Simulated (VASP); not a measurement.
Wanted: the native input for a VASP 6.6.1 run.

```
Task                   : single point
Functional             : PBEsol
Potentials or basis    : VASP PAW PBE potentials, release 64 (Pb_d, O)
Cutoff                 : 520 eV
k mesh                 : 6 × 6 × 1
Occupations            : fermi-dirac, width 0.02 eV
Spin                   : no spin polarisation
Dipole correction      : yes
Further INCAR settings : ALGO = Normal; EDIFF = 1e-06; NBANDS = 20; NELMDL = -8
```

The structure of PbO2 lies in POSCAR:

```
PbO2
1.0
    3.2266568574      0.0000000000      0.0000000000
   -1.6133284287      2.7943668078      0.0000000000
    0.0000000000      0.0000000000     29.1605373616
Pb O
1 2
Direct
    0.3333333333      0.6666666667      0.3086362877
    0.6666666667      0.3333333333      0.3521443905
    0.6666666667      0.3333333333      0.2651281850
```

The input as run:

INCAR

```
SYSTEM = PbO2
ALGO = Normal
DIPOL = 0.5 0.5 0.309
EDIFF = 1E-6
ENCUT = 520
GGA = PS
GGA_COMPAT = .FALSE.
IDIPOL = 3
ISIF = 2
ISMEAR = -1
LASPH = .TRUE.
LCHARG = .FALSE.
LDIPOL = .TRUE.
LREAL = .FALSE.
LWAVE = .FALSE.
NBANDS = 20
NELM = 120
NELMDL = -8
PREC = Accurate
SIGMA = 0.02
```

KPOINTS

```
k-points
0
G
  6 6 1
  0 0 0
```

Potentials or basis: VASP PAW PBE potentials, release 64 (Pb_d, O).

Launch:

```console
$ cat potpaw_PBE.64/Pb_d/POTCAR potpaw_PBE.64/O/POTCAR > POTCAR
$ mpirun -np 1 vasp_std > vasp.out
```

It gave:

The largest force is 0.124 eV/Å.

Caveat: the k points lie up to 0.37 Å⁻¹ apart; the PAW data sets were made with another functional, which shifts forces and pressure a little.

It took 28 s on 1 thread of Intel(R) Xeon(R) 6975P-C (Granite Rapids) (shared host), peak memory 0.35 GiB.
